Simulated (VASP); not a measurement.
# CoW3 (Pmm2) in VASP: single point with PBEsol

Aim: the single point of CoW3 with PBEsol.

All numbers are computed with VASP 6.6.1; they aren't measurements. Logs are shortened: lines on timing, memory, paths and dates and some standing lists are left out, and cuts for length are marked.

### Step 1. The cell of the first run

The structure is orthorhombic, space group Pmm2 (No. 25). The conventional cell has a = 3.858 Å, b = 3.858 Å, c = 3.858 Å, α = 90.00°, β = 90.00°, γ = 90.00°. Co (site symmetry mm2) has 12 W at 2.60 to 2.86 Å within 3.4 Å. W (site symmetry mm2) has 4 Co at 2.60 to 2.86 Å and 8 W at 2.60 to 2.86 Å within 3.4 Å. Within 3.6 Å of W (site symmetry mm2) lie 4 Co at 2.73 Å and 8 W at 2.73 Å. W (site symmetry mm2) has 8 W at 2.60 to 2.86 Å and 4 Co at 2.73 Å within 3.4 Å.

### Step 2. Single point, PBEsol (atom 2 (W) moved +0.180 Å along Cartesian [0 0 1])

File INCAR:

```
SYSTEM = CoW3
PREC = Accurate
ENCUT = 520
EDIFF = 1E-6
ISMEAR = 0
SIGMA = 0.15
LREAL = .False.
LASPH = .True.
NELM = 100
ALGO = Fast
ISIF = 2
LWAVE = .False.
LCHARG = .False.
GGA = PS
NBANDS = 34
```

File KPOINTS:

```
regular mesh
0
Gamma
  12 12 12
  0 0 0
```

File POSCAR:

```
CoW3
1.0
    3.8582449849      0.0000000000      0.0000000000
    0.0000000000      3.8582449849      0.0000000000
    0.0000000000      0.0000000000      3.8582449849
Co W
1 3
Direct
    0.0000000000      0.0000000000      0.0000000000
    0.0000000000      0.5000000000      0.5466533361
    0.5000000000      0.0000000000      0.5000000000
    0.5000000000      0.5000000000      0.0000000000
```

Potentials or basis: VASP PAW PBE potentials, release 64 (Co, W_sv).

Started as:

```sh
$ cat potpaw_PBE.64/Co/POTCAR potpaw_PBE.64/W_sv/POTCAR > POTCAR
$ mpirun -np 1 vasp_std > vasp.out
```

OUTCAR:

```text
SYSTEM = CoW3
   PREC = Accurate
   ENCUT = 520
   EDIFF = 1E-6
   ISMEAR = 0
   LREAL = .False.
   LASPH = .True.
   NELM = 100
   ISIF = 2
   GGA = PS

 ion  position               nearest neighbor table
   1  0.000  0.000  0.000-   2 2.60   2 2.60   4 2.73   3 2.73   3 2.73   4 2.73   3 2.73   4 2.73
                             3 2.73   4 2.73   2 2.86   2 2.86
   2  0.000  0.500  0.547-   1 2.60   4 2.60   1 2.60   4 2.60   3 2.73   3 2.73   3 2.73   3 2.73
                             1 2.86   4 2.86   4 2.86   1 2.86
   3  0.500  0.000  0.500-   1 2.73   4 2.73   1 2.73   4 2.73   4 2.73   4 2.73   1 2.73   1 2.73
                             2 2.73   2 2.73   2 2.73   2 2.73
   4  0.500  0.500  0.000-   2 2.60   2 2.60   3 2.73   3 2.73   1 2.73   3 2.73   3 2.73   1 2.73
                             1 2.73   1 2.73   2 2.86   2 2.86

  LATTYP: Found a simple cubic cell.
 ALAT       =     3.8582449849

  Lattice vectors:

 A1 = (   3.8582449849,   0.0000000000,   0.0000000000)
 A2 = (   0.0000000000,   3.8582449849,   0.0000000000)
 A3 = (   0.0000000000,   0.0000000000,   3.8582449849)

Analysis of symmetry for initial positions (statically):
=====================================================================
 Subroutine PRICEL returns:
 Original cell was already a primitive cell.

 Routine SETGRP: Setting up the symmetry group for a
 simple cubic supercell.

 Subroutine GETGRP returns: Found  4 space group operations
 (whereof  4 operations were pure point group operations)
 out of a pool of 48 trial point group operations.

The static configuration has the point symmetry C_2v.

Analysis of symmetry for dynamics (positions and initial velocities):
=====================================================================
 Subroutine PRICEL returns:
 Original cell was already a primitive cell.

 Routine SETGRP: Setting up the symmetry group for a
 simple cubic supercell.

 Subroutine GETGRP returns: Found  4 space group operations
 (whereof  4 operations were pure point group operations)
 out of a pool of 48 trial point group operations.

The dynamic configuration has the point symmetry C_2v.

 Subroutine INISYM returns: Found  4 space group operations
 (whereof  4 operations are pure point group operations),
 and found     1 'primitive' translations

----------------------------------------------------------------------------------------

                                     Primitive cell

  volume of cell :      57.4340

  direct lattice vectors                    reciprocal lattice vectors
     3.858244985  0.000000000  0.000000000     0.259185201  0.000000000  0.000000000
     0.000000000  3.858244985  0.000000000     0.000000000  0.259185201  0.000000000
[... 91 lines left out ...]
   EDIFFG = 0.1E-04   stopping-criterion for IOM
   NSW    =      0    number of steps for IOM
   IBRION =     -1    ionic relax: 0-MD 1-quasi-New 2-CG
   NFREE  =      0    steps in history (QN), initial steepest desc. (CG)
   ISIF   =      2    stress and relaxation
   ISYM   =      2    0-nonsym 1-usesym 2-fastsym
   POTIM  = 0.5000    time-step for ionic-motion
   TEBEG  =    0.0;   TEEND  =   0.0 temperature during run
   PSTRESS=    0.0 pullay stress
   NELECT =      51.0000    total number of electrons
   NUPDOWN=      -1.0000    fix difference up-down
   EMIN   =  10.00;   EMAX   =-10.00  energy-range for DOS
   EFERMI =   0.00;   METHOD = LEGACY
   ISMEAR =     0;   SIGMA  =   0.15  broadening in eV -4-tet -1-fermi 0-gaus
   EFERMI_NEDOS =   21; number of points for ismear=-14 and -15
   IALGO  =     68    algorithm
   IMIX   =      4    mixing-type and parameters
     AMIX     =   0.40;   BMIX     =  1.00
     AMIX_MAG =   1.60;   BMIX_MAG =  1.00
  volume/ion in A,a.u.               =      14.36        96.90
  Fermi-wavevector in a.u.,A,eV,Ry     =   1.573530  2.973541 33.687989  2.475997
  Thomas-Fermi vector in A             =   2.674801
   LORBIT       =      0    0 simple, 1 ext, 2 COOP (PROOUT), +10 PAW based schemes
   GGA     = PS    functional components
   LHFCALC =     F    Hartree Fock is set to
   AEXX    =    0.0000 exact exchange contribution
   IVDW    =     0    specifies the selected vdW correction
   LEPSILON=     F    determine dielectric tensor
   LRPA    =     F    only Hartree local field effects (RPA)
 non-spin polarized calculation
 RMM-DIIS sequential band-by-band and
 Gauss-broadening in eV      SIGMA  =   0.15
  energy-cutoff  :      520.00
  volume of cell :       57.43
 maximum number of plane-waves:      1568
 NGX is ok and might be reduce to    30
   NGX = 15   NGY = 15   NGZ = 15

 number of electron      51.0000020 magnetization

 Free energy of the ion-electron system (eV)
  ---------------------------------------------------
  ext. energy  EPLUGINS =         0.00000000
  ---------------------------------------------------
  free energy    TOTEN  =       -47.93394501 eV

  energy without entropy =      -47.88160275  energy(sigma->0) =      -47.90777388

 E-fermi :  10.8083     XC(G=0): -13.8027

 val. band max:       10.8067863003   @ k =   0.3333   0.1667   0.4167
 cond. band min:      10.8091231515   @ k =   0.5000   0.0833   0.1667
 fundamental gap:      0.0023368512
 Fermi energy:        10.8083336999

 k-point     1 :       0.0000    0.0000    0.0000
  band No.  band energies     occupation
      1     -62.7701      2.00000
      2     -62.5937      2.00000
      3     -62.5445      2.00000
      4     -27.5545      2.00000
      5     -27.5303      2.00000
      6     -27.5221      2.00000
[... 877 lines left out ...]
     33      15.9960      0.00000
     34      17.1361      0.00000

 [... further k-points ...]
[... 5 lines left out ...]
  --------------------------------------------------------------------------------------
  -------------------------------------------------------------------------------------
  Total        1.5451015      0.7644887      0.7375492      0.0000000      0.0000000      0.0000000
  in kB       43.1020775     21.3261408     20.5746377      0.0000000      0.0000000      0.0000000
  external PRESSURE =      28.3342853 kB  Pullay stress =       0.0000000 kB

 VOLUME and BASIS-vectors are now :
 -----------------------------------------------------------------------------
  energy-cutoff  :      520.00
  volume of cell :       57.43
      direct lattice vectors                 reciprocal lattice vectors
     3.858244985  0.000000000  0.000000000     0.259185201  0.000000000  0.000000000
     0.000000000  3.858244985  0.000000000     0.000000000  0.259185201  0.000000000
     0.000000000  0.000000000  3.858244985     0.000000000  0.000000000  0.259185201

 POSITION                                       TOTAL-FORCE (eV/Angst)
 -----------------------------------------------------------------------------------
      0.00000      0.00000      0.00000         0.000000      0.000000      0.803332
      0.00000      1.92912      2.10912         0.000000      0.000000     -2.427391
      1.92912      0.00000      1.92912         0.000000      0.000000     -0.163145
      1.92912      1.92912      0.00000         0.000000      0.000000      1.787204
 -----------------------------------------------------------------------------------
    total drift:                                0.000000      0.000000      0.000349

  FREE ENERGIE OF THE ION-ELECTRON SYSTEM (eV)
  ---------------------------------------------------
  free  energy   TOTEN  =       -47.9339450128 eV

  energy  without entropy=      -47.8816027538  energy(sigma->0) =      -47.90777388
```

OSZICAR:

```text
N       E                     dE             d eps       ncg     rms          rms(c)
DAV:   1     0.598543202171E+03    0.59854E+03   -0.27808E+04 23564   0.180E+03
[... 11 lines left out ...]
RMM:  13    -0.479345505282E+02    0.29077E-03   -0.17178E-02 30072   0.728E-01    0.526E-01
RMM:  14    -0.479343852649E+02    0.16526E-03   -0.48917E-03 34062   0.305E-01    0.437E-01
RMM:  15    -0.479341777660E+02    0.20750E-03   -0.62011E-04 33061   0.134E-01    0.267E-01
RMM:  16    -0.479339420915E+02    0.23567E-03   -0.40130E-04 28114   0.141E-01    0.542E-02
RMM:  17    -0.479339428743E+02   -0.78280E-06   -0.99109E-05 33448   0.508E-02    0.163E-02
RMM:  18    -0.479339448995E+02   -0.20252E-05   -0.19920E-05 33041   0.245E-02    0.131E-02
RMM:  19    -0.479339450128E+02   -0.11334E-06   -0.28680E-06 20008   0.136E-02
   1 F= -.47933945E+02 E0= -.47907774E+02  d E =-.523423E-01
```

It took 6.2 min on 1 thread of Intel Xeon 6975P-C (Granite Rapids), shared host; peak memory 0.6 GiB.

What came out:

| Item | Value |
| --- | --- |
| Free energy | -47.9339 eV |
| Pressure | 2.8 GPa |
| Largest force | 2.427 eV/Å |
| Band gap on the k mesh | zero (an odd number of electrons rules out a gap without spin polarisation) |

Forces in eV/Å, atoms in the order of the input:
```
Co   0.000  0.000  0.803
W    0.000  0.000 -2.427
W    0.000  0.000 -0.163
W    0.000  0.000  1.787
```

Levels at points of the mesh, in eV from the Fermi level:
```
           k point  band 22  band 23  band 24  band 25  band 26  band 27  band 28  band 29
(0.00, 0.00, 0.00)    -1.06     0.35     0.42     2.80     2.97     2.99     3.03     3.19
(0.50, 0.00, 0.00)    -1.94    -1.07    -0.18     0.35     0.38     0.53     1.11     1.46
(0.00, 0.50, 0.00)    -1.98    -1.07     0.07     0.24     0.27     0.59     0.95     1.95
(0.00, 0.00, 0.50)    -1.89    -1.23     0.03     0.23     0.24     0.72     0.99     1.81
(0.50, 0.50, 0.00)    -1.85    -1.77    -1.67    -1.00     0.10     0.60     0.98     1.02
(0.00, 0.50, 0.50)    -1.91    -1.88    -1.83    -1.01     0.40     0.73     0.98     1.00
(0.50, 0.00, 0.50)    -1.89    -1.86    -1.78    -0.94     0.51     0.58     0.98     1.11
(0.50, 0.50, 0.50)    -1.00    -0.83    -0.75     0.50     0.53     0.57     1.32     2.54
```

Caveat: the cell differs from its parent crystal (atom 2 (W) moved +0.180 Å along Cartesian [0 0 1]); the PAW data sets were made with another functional, which shifts forces and pressure a little; spin-orbit coupling is left out, which moves the levels of the heavy elements; the run has no spin polarisation.
